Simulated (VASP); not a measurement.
# Co (P-3m1) in VASP: notebook

The runs below take Co through single point, with PBE.

All numbers are computed with VASP 6.6.1; they aren't measurements. Logs are shortened: lines on timing, memory, paths and dates and some standing lists are left out, and cuts for length are marked.

### Step 1. The cell of the first run

The structure is trigonal, space group P-3m1 (No. 164). The conventional cell has a = 2.487 Å, b = 2.487 Å, c = 4.063 Å, α = 90.00°, β = 90.00°, γ = 120.00°. Co (site symmetry 3m) has 12 Co at 2.42 to 2.55 Å within 3.2 Å.

### Step 2. Single point, PBE

INCAR

```
  PREC = Accurate
  ENCUT = 520
  EDIFF = 1E-7
  ISMEAR = -1
  SIGMA = 0.08
  LREAL = False
  LASPH = True
  NELM = 60
  ALGO = Normal
  ISIF = 2
  LWAVE = False
  LCHARG = False
  GGA = PE
  NBANDS = 16
```

KPOINTS

```
Automatic mesh
0
Gamma
  15 15 8
```

POSCAR

```
Co
1.0
    2.4873648738      0.0000000000      0.0000000000
   -1.2436824369      2.1541211692      0.0000000000
    0.0000000000      0.0000000000      4.0632895034
Co
2
Direct
    0.6666666667      0.3333333333      0.2598610000
    0.3333333333      0.6666666667      0.7401390000
```

Potentials or basis: VASP PAW PBE potentials, release 64 (Co).

Launch:

```
$ cat potpaw_PBE.64/Co/POTCAR > POTCAR
$ mpirun -np 1 vasp_std > vasp.out
```

OUTCAR:

```text
PREC = Accurate
   ENCUT = 520
   EDIFF = 1E-7
   ISMEAR = -1
   LREAL = False
   LASPH = True
   NELM = 60
   ISIF = 2
   GGA = PE

 ion  position               nearest neighbor table
   1  0.667  0.333  0.260-   2 2.42   2 2.42   2 2.42   2 2.55   2 2.55   2 2.55
   2  0.333  0.667  0.740-   1 2.42   1 2.42   1 2.42   1 2.55   1 2.55   1 2.55

  LATTYP: Found a hexagonal cell.
 ALAT       =     2.4873648738
 C/A-ratio  =     1.6335719565

  Lattice vectors:

 A1 = (   2.4873648738,   0.0000000000,   0.0000000000)
 A2 = (  -1.2436824369,   2.1541211692,   0.0000000000)
 A3 = (   0.0000000000,   0.0000000000,   4.0632895034)

Analysis of symmetry for initial positions (statically):
=====================================================================
 Subroutine PRICEL returns:
 Original cell was already a primitive cell.

 Routine SETGRP: Setting up the symmetry group for a
 hexagonal supercell.

 Subroutine GETGRP returns: Found 12 space group operations
 (whereof 12 operations were pure point group operations)
 out of a pool of 24 trial point group operations.

The static configuration has the point symmetry D_3d.

Analysis of symmetry for dynamics (positions and initial velocities):
=====================================================================
 Subroutine PRICEL returns:
 Original cell was already a primitive cell.

 Routine SETGRP: Setting up the symmetry group for a
 hexagonal supercell.

 Subroutine GETGRP returns: Found 12 space group operations
 (whereof 12 operations were pure point group operations)
 out of a pool of 24 trial point group operations.

The dynamic configuration has the point symmetry D_3d.

 Subroutine INISYM returns: Found 12 space group operations
 (whereof 12 operations are pure point group operations),
 and found     1 'primitive' translations

----------------------------------------------------------------------------------------

                                     Primitive cell

  volume of cell :      21.7715

  direct lattice vectors                    reciprocal lattice vectors
     2.487364874  0.000000000  0.000000000     0.402031889  0.232113220  0.000000000
    -1.243682437  2.154121169  0.000000000     0.000000000  0.464226439  0.000000000
     0.000000000  0.000000000  4.063289503     0.000000000  0.000000000  0.246106018

  length of vectors
     2.487364874  2.487364874  4.063289503     0.464226439  0.464226439  0.246106018

  position of ions in fractional coordinates (direct lattice)
     0.666666667  0.333333333  0.259861000
     0.333333333  0.666666667  0.740139000

  ion indices of the primitive-cell ions
   primitive index   ion index
                 1           1
                 2           2

----------------------------------------------------------------------------------------

 KPOINTS: Automatic mesh

Automatic generation of k-mesh.
 Grid dimensions read from file:
 generate k-points for:   15   15    8

 Generating k-lattice:

  Cartesian coordinates                     Fractional coordinates (reciprocal lattice)
     0.026802126  0.015474215  0.000000000     0.066666667  0.000000000  0.000000000
     0.000000000  0.030948429  0.000000000     0.000000000  0.066666667  0.000000000
     0.000000000  0.000000000  0.030763252     0.000000000  0.000000000  0.125000000

  Length of vectors
     0.030948429  0.030948429  0.030763252

  Shift w.r.t. Gamma in fractional coordinates (k-lattice)
     0.000000000  0.000000000  0.000000000

 Subroutine IBZKPT returns following result:
 ===========================================

 Found    192 irreducible k-points:

 Following reciprocal coordinates:
            Coordinates               Weight
  0.000000  0.000000  0.000000      1.000000
  0.066667 -0.000000  0.000000      6.000000
  0.133333 -0.000000  0.000000      6.000000
  0.200000 -0.000000  0.000000      6.000000
  0.266667 -0.000000  0.000000      6.000000
  0.333333 -0.000000  0.000000      6.000000
[... 16 lines left out ...]
  0.333333  0.200000  0.000000     12.000000
  0.400000  0.200000  0.000000      6.000000
 [... further k-points ...]
   k-points           NKPTS =    192   k-points in BZ     NKDIM =    192   number of bands    NBANDS=     16
   number of dos      NEDOS =    301   number of ions     NIONS =      2
   total plane-waves  NPLWV =   9720
   dimension x,y,z NGX =    18 NGY =   18 NGZ =   30
   dimension x,y,z NGXF=    36 NGYF=   36 NGZF=   60
   ions per type =               2
   NGX,Y,Z   is equivalent  to a cutoff of  12.03, 12.03, 12.27 a.u.
   NGXF,Y,Z  is equivalent  to a cutoff of  24.06, 24.06, 24.55 a.u.
 SYSTEM =  unknown system
   PREC   = accura    normal or accurate (medium, high low for compatibility)
   ISTART =      0    job   : 0-new  1-cont  2-samecut
   ICHARG =      2    charge: 1-file 2-atom 10-const
   ISPIN  =      1    spin polarized calculation?
   LNONCOLLINEAR =      F non collinear calculations
   LSORBIT =      F    spin-orbit coupling
   LASPH  =      T    aspherical Exc in radial PAW
   ENCUT  =  520.0 eV  38.22 Ry    6.18 a.u.   4.62  4.62  7.56*2*pi/ulx,y,z
   NELM   =     60;   NELMIN=  2; NELMDL= -5     # of ELM steps
   EDIFF  = 0.1E-06   stopping-criterion for ELM
   LREAL  =      F    real-space projection
   EDIFFG = 0.1E-05   stopping-criterion for IOM
   NSW    =      0    number of steps for IOM
   IBRION =     -1    ionic relax: 0-MD 1-quasi-New 2-CG
   NFREE  =      0    steps in history (QN), initial steepest desc. (CG)
   ISIF   =      2    stress and relaxation
   ISYM   =      2    0-nonsym 1-usesym 2-fastsym
   POTIM  = 0.5000    time-step for ionic-motion
   TEBEG  =    0.0;   TEEND  =   0.0 temperature during run
   PSTRESS=    0.0 pullay stress
   NELECT =      18.0000    total number of electrons
   NUPDOWN=      -1.0000    fix difference up-down
   EMIN   =  10.00;   EMAX   =-10.00  energy-range for DOS
   EFERMI =   0.00;   METHOD = LEGACY
   ISMEAR =    -1;   SIGMA  =   0.08  broadening in eV -4-tet -1-fermi 0-gaus
   EFERMI_NEDOS =   21; number of points for ismear=-14 and -15
   IALGO  =     38    algorithm
   IMIX   =      4    mixing-type and parameters
     AMIX     =   0.40;   BMIX     =  1.00
     AMIX_MAG =   1.60;   BMIX_MAG =  1.00
  volume/ion in A,a.u.               =      10.89        73.46
[... 36 lines left out ...]
      3       8.2677      2.00000
      4       8.3470      2.00000
      5       8.3470      2.00000
      6       8.6427      2.00000
[... 8 lines left out ...]
     15      35.0648      0.00000
     16      35.1284      0.00000

 k-point     2 :       0.0667   -0.0000    0.0000
  band No.  band energies     occupation
      1       1.4645      2.00000
      2       5.5989      2.00000
      3       8.1225      2.00000
      4       8.4228      2.00000
      5       8.4643      2.00000
      6       8.5996      2.00000
[... 8 lines left out ...]
     15      33.0689      0.00000
     16      33.4209      0.00000

 k-point     3 :       0.1333   -0.0000    0.0000
  band No.  band energies     occupation
      1       1.9261      2.00000
      2       5.8752      2.00000
      3       7.8854      2.00000
      4       8.3001      2.00000
      5       8.4734      2.00000
      6       8.6393      2.00000
[... 8 lines left out ...]
     15      31.4367      0.00000
     16      32.1716      0.00000

 k-point     4 :       0.2000   -0.0000    0.0000
  band No.  band energies     occupation
      1       2.6596      2.00000
      2       6.2202      2.00000
      3       7.5501      2.00000
      4       7.7585      2.00000
      5       8.3299      2.00000
      6       8.7070      2.00000
[... 8 lines left out ...]
     15      29.6215      0.00000
     16      31.4190      0.00000

 k-point     5 :       0.2667   -0.0000    0.0000
  band No.  band energies     occupation
      1       3.5952      2.00000
      2       6.4230      2.00000
      3       7.0796      2.00000
      4       7.5855      2.00000
      5       8.2747      2.00000
      6       8.5472      2.00000
[... 8 lines left out ...]
     15      28.0346      0.00000
     16      29.6112      0.00000

 k-point     6 :       0.3333   -0.0000    0.0000
  band No.  band energies     occupation
      1       4.5891      2.00000
      2       6.3635      2.00000
      3       6.7006      2.00000
      4       7.6138      2.00000
      5       8.3919      2.00000
      6       8.3962      2.00000
[... 8 lines left out ...]
     15      26.7352      0.00000
     16      27.2072      0.00000

 k-point     7 :       0.4000   -0.0000    0.0000
  band No.  band energies     occupation
      1       5.3903      2.00000
      2       6.1990      2.00000
      3       6.4487      2.00000
      4       7.7924      2.00000
      5       8.2830      2.00000
      6       8.4232      2.00000
[... 8 lines left out ...]
     15      25.0403      0.00000
     16      25.7980      0.00000

 k-point     8 :       0.4667   -0.0000    0.0000
  band No.  band energies     occupation
      1       5.8169      2.00000
      2       6.0435      2.00000
      3       6.3234      2.00000
      4       8.0339      2.00000
      5       8.2228      2.00000
      6       8.3582      2.00000
[... 8 lines left out ...]
     15      23.3074      0.00000
     16      24.6382      0.00000

 k-point     9 :       0.0667    0.0667    0.0000
  band No.  band energies     occupation
      1       1.7740      2.00000
      2       5.7893      2.00000
      3       7.9511      2.00000
      4       8.5038      2.00000
      5       8.5100      2.00000
      6       8.5827      2.00000
[... 8 lines left out ...]
     15      30.4362      0.00000
     16      34.1636      0.00000
[... 172 lines left out ...]
 k-point    19 :       0.3333    0.1333    0.0000
  band No.  band energies     occupation
      1       5.7255      2.00000
      2       6.4054      2.00000
      3       6.5111      2.00000
      4       7.4681      2.00000
      5       8.0981      2.00000
      6       8.4482      2.00000
[... 8 lines left out ...]
     15      22.5493      0.00000
     16      25.3617      0.00000

 k-point    20 :       0.4000    0.1333    0.0000
  band No.  band energies     occupation
      1       6.1026      2.00000
      2       6.2698      2.00000
      3       6.4094      2.00000
      4       7.6814      2.00000
      5       8.1106      2.00000
      6       8.3131      2.00000
[... 8 lines left out ...]
     15      22.0354      0.00000
     16      23.5926      0.00000

 k-point    21 :       0.2000    0.2000    0.0000
  band No.  band energies     occupation
      1       4.9004      2.00000
      2       6.7428      2.00000
      3       6.8343      2.00000
      4       7.0612      2.00000
      5       8.0749      2.00000
      6       8.4597      2.00000
[... 8 lines left out ...]
     15      21.8872      0.00000
     16      28.7699      0.00000

 k-point    22 :       0.2667    0.2000    0.0000
  band No.  band energies     occupation
      1       5.7524      2.00000
      2       6.5677      2.00000
      3       6.7446      2.00000
      4       7.0899      2.00000
      5       7.9987      2.00000
      6       8.4984      2.00000
[... 8 lines left out ...]
     15      21.0408      0.00000
     16      26.8035      0.00000

 k-point    23 :       0.3333    0.2000    0.0000
  band No.  band energies     occupation
      1       6.2692      2.00000
      2       6.4610      2.00000
      3       6.6002      2.00000
      4       7.2943      2.00000
      5       7.9995      2.00000
      6       8.3159      2.00000
[... 8 lines left out ...]
     15      21.1268      0.00000
     16      24.7671      0.00000

 k-point    24 :       0.4000    0.2000    0.0000
  band No.  band energies     occupation
      1       6.4028      2.00000
      2       6.4252      2.00000
      3       6.5481      2.00000
      4       7.4242      2.00000
      5       8.0339      2.00000
      6       8.2164      2.00000
[... 8 lines left out ...]
     15      21.7678      0.00000
     16      23.5019      0.00000

 [... further k-points ...]

------------------------ aborting loop because EDIFF is reached ----------------------------------------

  FORCE on cell =-STRESS in cart. coord.  units (eV):
  Direction    XX          YY          ZZ          XY          YZ          ZX
  --------------------------------------------------------------------------------------
  -------------------------------------------------------------------------------------
  Total       -1.3544926     -1.3544926     -1.7502580      0.0000000      0.0000000      0.0000000
  in kB      -99.6781209    -99.6781209   -128.8027842      0.0000000      0.0000000      0.0000000
  external PRESSURE =    -109.3863420 kB  Pullay stress =       0.0000000 kB

 VOLUME and BASIS-vectors are now :
 -----------------------------------------------------------------------------
  energy-cutoff  :      520.00
  volume of cell :       21.77
      direct lattice vectors                 reciprocal lattice vectors
     2.487364874  0.000000000  0.000000000     0.402031889  0.232113220  0.000000000
    -1.243682437  2.154121169  0.000000000     0.000000000  0.464226439  0.000000000
     0.000000000  0.000000000  4.063289503     0.000000000  0.000000000  0.246106018

 POSITION                                       TOTAL-FORCE (eV/Angst)
 -----------------------------------------------------------------------------------
      1.24368      0.71804      1.05589         0.000000     -0.000000     -0.570131
     -0.00000      1.43608      3.00740        -0.000000      0.000000      0.570131
 -----------------------------------------------------------------------------------
    total drift:                                0.000000     -0.000000     -0.000000

  FREE ENERGIE OF THE ION-ELECTRON SYSTEM (eV)
  ---------------------------------------------------
  free  energy   TOTEN  =       -13.6296768272 eV

  energy  without entropy=      -13.5047527270  energy(sigma->0) =      -13.56721478
```

Wall time 37 s (1 thread of Intel Xeon 6975P-C, shared host); peak memory 0.17 GiB.

Results:

```yaml
Free_energy: -13.6297 eV
Pressure: -10.9 GPa
Largest_force: 0.570 eV/Å
Band_gap_on_the_k_mesh: zero (band 9 reaches 10.42 eV, above the bottom of band 10 at 9.05 eV)
```

Forces in eV/Å, atoms in the order of the input:
```
Co   0.000  0.000 -0.570
Co   0.000  0.000  0.570
```

Levels at points of the mesh, in eV from the Fermi level:
```tsv
k point	band 5	band 6	band 7	band 8	band 9	band 10	band 11	band 12	band 13	band 14
(0.00, 0.00, 0.00)	-1.75	-1.46	-1.46	-0.98	-0.98	-0.08	0.11	0.11	6.67	22.04
(0.00, 0.00, 0.50)	-1.82	-1.82	-1.80	-1.80	-0.30	-0.30	-0.13	-0.13	14.40	15.58
```

Caveat: the run has no spin polarisation.

### Step 3. Single point, PBE, collinear spin, zero start

INCAR

```
PREC = Accurate
ENCUT = 520
EDIFF = 1E-6
ISMEAR = -1
SIGMA = 0.08
LREAL = False
LASPH = True
NELM = 150
ALGO = Normal
ISIF = 2
LWAVE = False
LCHARG = True
ISPIN = 2
MAGMOM = 0 0
LORBIT = 11
NUPDOWN = 0.0
LMAXMIX = 4
GGA = PE
LELF = True
LVHAR = True
NBANDS = 20
```

KPOINTS

```
regular mesh
0
Gamma
  15 15 8
```

POSCAR is that of step 2.

Potentials or basis: VASP PAW PBE potentials, release 64 (Co).

Launch:

```
$ cat potpaw_PBE.64/Co/POTCAR > POTCAR
$ mpirun -np 1 vasp_std > vasp.out
```

It took 88 s on 1 thread of Intel Xeon 6975P-C, shared host; peak memory 0.23 GiB.

It converged, with:

| Property | Result |
| --- | --- |
| Free energy | -13.6297 eV |
| Pressure | -10.9 GPa |
| Largest force | 0.570 eV/Å |
| Net moment | 0.00 μB per cell |
| Valence electrons inside the program's atomic spheres | Co 8.27 |

Forces on the atoms (eV/Å):
```
Co   0.000  0.000 -0.570
Co   0.000  0.000  0.570
```

Stress tensor (GPa, compression positive):
```
 -9.93   0.00   0.00
  0.00  -9.93   0.00
  0.00   0.00 -12.84
```

Caveat: the total moment is fixed, so each spin has its own Fermi level.

### Step 4. Single point, PBE, collinear spin, zero start

INCAR

```
SYSTEM = Co
PREC = Accurate
ENCUT = 520
EDIFF = 1E-6
ISMEAR = -1
SIGMA = 0.08
LREAL = .False.
LASPH = .True.
NELM = 150
ALGO = Normal
ISIF = 2
LWAVE = .False.
LCHARG = .True.
ISPIN = 2
MAGMOM = 0 0
LORBIT = 11
NUPDOWN = 0.0
LMAXMIX = 4
GGA = PE
LELF = .True.
LVHAR = .True.
NBANDS = 20
```

KPOINTS

```
Automatic mesh
0
Gamma
  15 15 8
  0 0 0
```

POSCAR is that of step 3.

Launch:

```
$ cat potpaw_PBE.64/Co/POTCAR > POTCAR
$ mpirun -np 1 vasp_std > vasp.out
```

Wall time 89 s (1 thread of Intel Xeon 6975P-C, shared host); peak memory 0.22 GiB.

It converged, with:

| Item | Value |
| --- | --- |
| Free energy | -13.6297 eV |
| Pressure | -10.9 GPa |
| Largest force | 0.570 eV/Å |
| Net moment | 0.00 μB per cell |
| Valence electrons inside the program's atomic spheres | Co 8.27 |

Forces on the atoms (eV/Å):
```
Co   0.000  0.000 -0.570
Co   0.000  0.000  0.570
```

Stress tensor (GPa, compression positive):
```
 -9.93   0.00   0.00
  0.00  -9.93   0.00
  0.00   0.00 -12.84
```

Caveat: the total moment is fixed, so each spin has its own Fermi level.

### Step 5. Single point, PBE, collinear spin, ferromagnetic start

INCAR

```
ALGO     = Normal         # electronic algorithm
EDIFF    = 1E-6           # SCF threshold, eV
ENCUT    = 520            # plane-wave cutoff, eV
GGA      = PE             # functional
ISIF     = 2              # what is computed and relaxed
ISMEAR   = -1             # smearing method
ISPIN    = 2              # spin polarisation
LASPH    = True           # aspherical terms in the spheres
LCHARG   = False          # write CHGCAR
LMAXMIX  = 4              # l up to which the mixer works
LORBIT   = 11             # projections on sites
LREAL    = False          # projectors in reciprocal space
LWAVE    = False          # write WAVECAR
MAGMOM   = 0.41 0.41      # initial moments
NBANDS   = 20             # bands
NELM     = 150            # most SCF steps
NUPDOWN  = 0.82           # fixed moment
PREC     = Accurate       # precision mode
SIGMA    = 0.08           # smearing width, eV
```

KPOINTS

```
k-points
0
Gamma
  15 15 8
```

POSCAR is that of step 4.

Launch:

```
$ cat potpaw_PBE.64/Co/POTCAR > POTCAR
$ mpirun -np 1 vasp_std > vasp.out
```

Run time: 86 s. Hardware: 1 thread of Intel Xeon 6975P-C, shared host; peak memory 0.22 GiB.

The run converged. Its results:

```yaml
Free_energy: -13.6715 eV
Pressure: -10.3 GPa
Largest_force: 0.575 eV/Å
Net_moment: 0.82 μB per cell
Site_moments: Co +0.42 μB
Valence_electrons_inside_the_program's_atomic_spheres: Co 8.27
```

Forces in eV/Å, atoms in the order of the input:
```
Co   0.000  0.000 -0.575
Co   0.000  0.000  0.575
```

Stress tensor (GPa, compression positive):
```
 -9.38   0.00   0.00
  0.00  -9.38   0.00
  0.00   0.00 -12.19
```

Caveat: the total moment is fixed, so each spin has its own Fermi level.

### Step 6. Single point, PBE, collinear spin, ferromagnetic start

INCAR

```
SYSTEM = Co
  PREC = Accurate
  ENCUT = 520
  EDIFF = 1E-7
  ISMEAR = -1
  SIGMA = 0.08
  LREAL = .False.
  LASPH = .True.
  NELM = 150
  ALGO = Normal
  ISIF = 2
  LWAVE = .False.
  LCHARG = .False.
  ISPIN = 2
  MAGMOM = 0.41 0.41
  LORBIT = 11
  NUPDOWN = 0.82
  LMAXMIX = 4
  GGA = PE
  NBANDS = 20
```

KPOINTS

```
Automatic mesh
0
Gamma
  15 15 8
  0 0 0
```

POSCAR is that of step 5.

Potentials or basis: VASP PAW PBE potentials, release 64 (Co).

Launch:

```
$ cat potpaw_PBE.64/Co/POTCAR > POTCAR
$ mpirun -np 1 vasp_std > vasp.out
```

Run time: 1.8 min. Hardware: 1 thread of Intel Xeon 6975P-C, shared host; peak memory 0.23 GiB.

Results (log left out):

```yaml
Free_energy: -13.6715 eV
Pressure: -10.3 GPa
Largest_force: 0.575 eV/Å
Net_moment: 0.82 μB per cell
Site_moments: Co +0.42 μB
Valence_electrons_inside_the_program's_atomic_spheres: Co 8.27
```

Forces on the atoms (eV/Å):
```
Co   0.000  0.000 -0.575
Co   0.000  0.000  0.575
```

Stress tensor (GPa, compression positive):
```
 -9.37   0.00   0.00
  0.00  -9.37   0.00
  0.00   0.00 -12.18
```

Caveat: the total moment is fixed, so each spin has its own Fermi level.

### Step 7. Overview

```csv
spin,fixed moment (μB),pressure (GPa),moment (μB),largest force (eV/Å)
off,-,-10.9,-,0.57
"collinear, zero start",0.0,-10.9,0.00,0.57
"collinear, ferromagnetic start",0.82,-10.3,0.82,0.58
```

Alike in all rows: task single point; level PBE; potentials or basis VASP PAW PBE potentials, release 64 (Co); cell as given; k mesh 15 × 15 × 8; cutoff (eV) 520; smearing fermi-dirac 0.08 eV.

Caveats: the total moment is fixed, so each spin has its own Fermi level (some runs).

Total energies depend on the potentials used, so only differences within one code and one set of settings carry meaning.
